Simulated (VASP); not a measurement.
# MgO (P-6m2) in VASP: elastic constants with PBEsol

Aim: the elastic constants of MgO with PBEsol.

All numbers are computed with VASP 6.6.1; they aren't measurements. Logs are shortened: lines on timing, memory, paths and dates and some standing lists are left out, and cuts for length are marked.

## (1) The cell of the first run

The structure is hexagonal, space group P-6m2 (No. 187). The conventional cell has a = 2.938 Å, b = 2.938 Å, c = 2.680 Å, α = 90.00°, β = 90.00°, γ = 120.00°. Mg (site symmetry -6m2) has 6 O at 2.16 Å and 2 Mg at 2.68 Å within 2.9 Å. Within 2.9 Å of O (site symmetry -6m2) lie 6 Mg at 2.16 Å and 2 O at 2.68 Å.

## (2) Elastic constants, PBEsol

Contents of INCAR:

```
PREC     = Accurate       # precision mode
ENCUT    = 600            # plane-wave cutoff, eV
EDIFF    = 1E-8           # SCF threshold, eV
ISMEAR   = 0              # smearing method
SIGMA    = 0.01           # smearing width, eV
LREAL    = False          # projectors in reciprocal space
LASPH    = True           # aspherical terms in the spheres
NELM     = 80             # most SCF steps
ALGO     = Normal         # electronic algorithm
ISIF     = 3              # what is computed and relaxed
LWAVE    = False          # write WAVECAR
LCHARG   = False          # write CHGCAR
GGA      = PS             # functional
IBRION   = 6              # ionic algorithm
NFREE    = 2            
POTIM    = 0.015          # step
NSW      = 1              # ionic steps
```

Contents of KPOINTS:

```
Automatic mesh
0
Gamma
  9 9 8
```

Contents of POSCAR:

```
MgO
1.0
    2.9380209000      0.0000000000      0.0000000000
   -1.4690104500      2.5444007400      0.0000000000
    0.0000000000      0.0000000000      2.6796800000
Mg O
1 1
Direct
    0.0000000000      0.0000000000      0.0000000000
    0.3333333300      0.6666666700      0.5000000000
```

Potentials or basis: VASP PAW PBE potentials, release 64 (Mg, O).

Run with:

```sh
$ cat potpaw_PBE.64/Mg/POTCAR potpaw_PBE.64/O/POTCAR > POTCAR
$ mpirun -np 1 vasp_std > vasp.out
```

OUTCAR:

```text
PREC = Accurate
   ENCUT = 600
   EDIFF = 1E-8
   ISMEAR = 0
   LREAL = False
   LASPH = True
   NELM = 80
   ISIF = 3
   GGA = PS
   IBRION = 6
   NFREE = 2
   POTIM = 0.015
   NSW = 1

 ion  position               nearest neighbor table
   1  0.000  0.000  0.000-   2 2.16   2 2.16   2 2.16   2 2.16   2 2.16   2 2.16
   2  0.333  0.667  0.500-   1 2.16   1 2.16   1 2.16   1 2.16   1 2.16   1 2.16

  LATTYP: Found a hexagonal cell.
 ALAT       =     2.9380209000
 C/A-ratio  =     0.9120697542

  Lattice vectors:

 A1 = (   2.9380209000,   0.0000000000,   0.0000000000)
 A2 = (  -1.4690104500,   2.5444007400,   0.0000000000)
 A3 = (   0.0000000000,   0.0000000000,   2.6796800000)

Analysis of symmetry for initial positions (statically):
=====================================================================
 Subroutine PRICEL returns:
 Original cell was already a primitive cell.

 Routine SETGRP: Setting up the symmetry group for a
 hexagonal supercell.

 Subroutine GETGRP returns: Found 12 space group operations
 (whereof 12 operations were pure point group operations)
 out of a pool of 24 trial point group operations.

The static configuration has the point symmetry D_3h.

Analysis of symmetry for dynamics (positions and initial velocities):
=====================================================================
 Subroutine PRICEL returns:
 Original cell was already a primitive cell.

 Routine SETGRP: Setting up the symmetry group for a
 hexagonal supercell.

 Subroutine GETGRP returns: Found 12 space group operations
 (whereof 12 operations were pure point group operations)
 out of a pool of 24 trial point group operations.

The dynamic configuration has the point symmetry D_3h.

 Subroutine INISYM returns: Found 12 space group operations
 (whereof 12 operations are pure point group operations),
 and found     1 'primitive' translations

----------------------------------------------------------------------------------------

                                     Primitive cell

  volume of cell :      20.0320

  direct lattice vectors                    reciprocal lattice vectors
     2.938020900  0.000000000  0.000000000     0.340365176  0.196509926  0.000000000
    -1.469010450  2.544400740  0.000000000     0.000000000  0.393019851  0.000000000
     0.000000000  0.000000000  2.679680000     0.000000000  0.000000000  0.373178887

  length of vectors
     2.938020900  2.938020903  2.679680000     0.393019852  0.393019851  0.373178887

  position of ions in fractional coordinates (direct lattice)
     0.000000000  0.000000000  0.000000000
     0.333333330  0.666666670  0.500000000

  ion indices of the primitive-cell ions
   primitive index   ion index
                 1           1
                 2           2

----------------------------------------------------------------------------------------

 KPOINTS: Automatic mesh

Automatic generation of k-mesh.
 Grid dimensions read from file:
 generate k-points for:    9    9    8

 Generating k-lattice:

  Cartesian coordinates                     Fractional coordinates (reciprocal lattice)
[... 108 lines left out ...]
  free energy    TOTEN  =       -11.81881922 eV

  energy without entropy =      -11.81881922  energy(sigma->0) =      -11.81881922

------------------------ aborting loop because EDIFF is reached ----------------------------------------

  FORCE on cell =-STRESS in cart. coord.  units (eV):
  Direction    XX          YY          ZZ          XY          YZ          ZX
  --------------------------------------------------------------------------------------
  -------------------------------------------------------------------------------------
  Total       -0.5541775     -0.5541775     -0.5879325      0.0000000     -0.0000000      0.0000000
  in kB      -44.3237103    -44.3237104    -47.0234767      0.0000000     -0.0000000      0.0000000
  external PRESSURE =     -45.2236324 kB  Pullay stress =       0.0000000 kB
[... 89 lines left out ...]
  FREE ENERGIE OF THE ION-ELECTRON SYSTEM (eV)
  ---------------------------------------------------
  free  energy   TOTEN  =       -11.8226265902 eV

  energy  without entropy=      -11.8226265902  energy(sigma->0) =      -11.82262659

[... ionic steps 4 to 18 ...]

--------------------------------------- Ionic step       19  -------------------------------------------

 number of electron       7.9999998 magnetization

------------------------ aborting loop because EDIFF is reached ----------------------------------------
[... 67 lines left out ...]
--------------------------------------- Ionic step       21  -------------------------------------------

 number of electron       7.9999998 magnetization

 Free energy of the ion-electron system (eV)
  ---------------------------------------------------
  ext. energy  EPLUGINS =         0.00000000
  ---------------------------------------------------
  free energy    TOTEN  =       -11.81844140 eV

  energy without entropy =      -11.81844140  energy(sigma->0) =      -11.81844140

 E-fermi :   3.2464     XC(G=0): -10.9540

 val. band max:        3.1827741262   @ k =   0.3333   0.3333   0.0000
 cond. band min:       6.1038767004   @ k =   0.0000   0.0000   0.0000
 fundamental gap:      2.9211025743
 Fermi energy:         3.2464120818

 k-point     1 :       0.0000    0.0000    0.0000
  band No.  band energies     occupation
      1     -14.1897      2.00000
      2       2.5750      2.00000
      3       2.5750      2.00000
      4       2.7766      2.00000
      5       6.1039      0.00000
      6      14.8785      0.00000
      7      18.6324      0.00000
      8      18.6324      0.00000
[... 243 lines left out ...]
 k-point    24 :       0.3333    0.3333    0.1250
  band No.  band energies     occupation
      1     -12.8987      2.00000
      2      -0.3944      2.00000
      3      -0.3896      2.00000
      4       2.5474      2.00000
      5      11.3092      0.00000
      6      14.4352      0.00000
      7      15.3983      0.00000
      8      20.2393      0.00000

 [... further k-points ...]

------------------------ aborting loop because EDIFF is reached ----------------------------------------

  FORCE on cell =-STRESS in cart. coord.  units (eV):
  Direction    XX          YY          ZZ          XY          YZ          ZX
  --------------------------------------------------------------------------------------
  -------------------------------------------------------------------------------------
  Total       -0.5519930     -0.5519930     -0.5848614      0.0000000     -0.0000000      0.0000000
  in kB      -44.1489963    -44.1489964    -46.7778422      0.0000000     -0.0000000      0.0000000
  external PRESSURE =     -45.0252783 kB  Pullay stress =       0.0000000 kB
[... 17 lines left out ...]
  FREE ENERGIE OF THE ION-ELECTRON SYSTEM (eV)
  ---------------------------------------------------
  free  energy   TOTEN  =       -11.8184413973 eV

  energy  without entropy=      -11.8184413973  energy(sigma->0) =      -11.81844140

 INTERNAL STRAIN TENSORS FROM STRAINED CELLS
 ============================================

 INTERNAL STRAIN TENSOR FOR ION    1 for displacements in x,y,z  (eV/Angst):
          X           Y           Z          XY          YZ          ZX
  --------------------------------------------------------------------------------
  x    -0.00000    -0.00000     0.00000     0.10122     0.00000    -0.00000
  y     0.09043    -0.09176     0.00000     0.00005     0.00013     0.00012
  z     0.00000     0.00000     0.00000     0.00000    -0.00839     0.00000

 INTERNAL STRAIN TENSORS FROM DISPLACED ATOMS
 ============================================

 INTERNAL STRAIN TENSOR FOR ION    1 for displacements in x,y,z  (eV/Angst):
          X           Y           Z          XY          YZ          ZX
  --------------------------------------------------------------------------------
  x     0.00000     0.00000     0.00000     0.08804     0.00000     0.00000
  y     0.08804    -0.08804     0.00000     0.00000     0.00000     0.00000
  z     0.00000     0.00000     0.00000     0.00000     0.00000     0.00000

 INTERNAL STRAIN TENSOR FOR ION    2 for displacements in x,y,z  (eV/Angst):
          X           Y           Z          XY          YZ          ZX
  --------------------------------------------------------------------------------
  x     0.00000     0.00000     0.00000    -0.09177     0.00000     0.00000
  y    -0.09177     0.09177     0.00000     0.00000     0.00000     0.00000
  z     0.00000     0.00000     0.00000     0.00000     0.00000     0.00000

 Eigenvectors and eigenvalues of the dynamical matrix
 ----------------------------------------------------

   1 f  =    9.252212 THz    58.133365 2PiTHz  308.620586 cm-1    38.264059 meV
             X         Y         Z           dx          dy          dz
      0.000000  0.000000  0.000000     0.000000    0.000000   -0.630718
     -0.000000  1.696267  1.339840     0.000000    0.000000    0.776012
[... 21 lines left out ...]
   6 f/i=    0.007862 THz     0.049398 2PiTHz    0.262245 cm-1     0.032514 meV
             X         Y         Z           dx          dy          dz
      0.000000  0.000000  0.000000     0.000000    0.000000    0.776012
     -0.000000  1.696267  1.339840     0.000000    0.000000    0.630718

--------------------------------------------------------------------------------------------------------

 ELASTIC MODULI CONTR FROM IONIC RELAXATION (kBar)
 Direction    XX          YY          ZZ          XY          YZ          ZX
 --------------------------------------------------------------------------------
 XX          -0.1953      0.1953      0.0000      0.0000      0.0000      0.0000
 YY           0.1953     -0.1953      0.0000     -0.0000      0.0000      0.0000
 ZZ           0.0000      0.0000      0.0000      0.0000      0.0000      0.0000
 XY           0.0000     -0.0000      0.0000     -0.1953      0.0000      0.0000
 YZ           0.0000      0.0000      0.0000      0.0000      0.0000      0.0000
 ZX           0.0000      0.0000      0.0000      0.0000      0.0000      0.0000
 --------------------------------------------------------------------------------

 TOTAL ELASTIC MODULI (kBar)
 Direction    XX          YY          ZZ          XY          YZ          ZX
 --------------------------------------------------------------------------------
 XX        3150.3562    822.2750   -305.1085      0.0000      0.0000      0.0000
 YY         822.2750   3150.3562   -305.1085     -0.0000      0.0000      0.0000
 ZZ        -305.1085   -305.1085   5295.4484     -0.0000      0.0000      0.0000
 XY           0.0000     -0.0000     -0.0000   1164.0406      0.0000      0.0000
 YZ           0.0000      0.0000      0.0000      0.0000    -30.1091      0.0000
 ZX          -0.0000      0.0000      0.0000     -0.0000      0.0000    -30.1092
 --------------------------------------------------------------------------------
```

It took 2.1 min on 1 thread of Intel Xeon Platinum 8559C (Emerald Rapids), shared host; peak memory 0.21 GiB.

Results:

```yaml
Voigt_bulk_modulus: 129 GPa
Highest_phonon_frequency_at_Γ_LO-TO_splitting_left_out: 309 cm⁻¹
```

Phonon frequencies in cm⁻¹ (negative: imaginary):
```tsv
q point	frequencies
(0.000, 0.000, 0.000)	0 0 0 305 305 309
```

Elastic tensor in Voigt notation (GPa, in the Cartesian axes of the cell as first typed):
```
311  78 -35   0   0   0
 78 311 -35   0   0   0
-35 -35 525   0   0   0
  0   0   0  -3   0   0
  0   0   0   0  -3   0
  0   0   0   0   0 116
```

Clamped-ion elastic tensor (GPa):
```
311  78 -35   0   0   0
 78 311 -35   0   0   0
-35 -35 525   0   0   0
  0   0   0  -3   0   0
  0   0   0   0  -3   0
  0   0   0   0   0 116
```

On the elastic constants: the cell is under a tension of 4.5 GPa (a pressure of −4.5 GPa), the mean of the first three numbers on OUTCAR's first "in kB" line. VASP's IBRION = 6 tables leave the pressure out of the nine constants of the upper-left block (C11, C12, …, C33). This is a convention, and it matters only for a stressed cell: the moduli and the test of stability need the slopes of stress against strain, which include it. So 4.5 GPa was taken from those nine, and the others, such as C44, are unchanged. That makes C11 311 GPa in place of 315, and the Voigt bulk modulus 129 GPa in place of 134. The table in the OUTCAR excerpt is as VASP printed it.

Caveat: the cell is under stress, which shifts elastic constants; the elastic tensor has a negative eigenvalue, so either the cell is unstable as it stands or the mesh is too thin; the PAW data sets were made with another functional, which shifts forces and pressure a little.
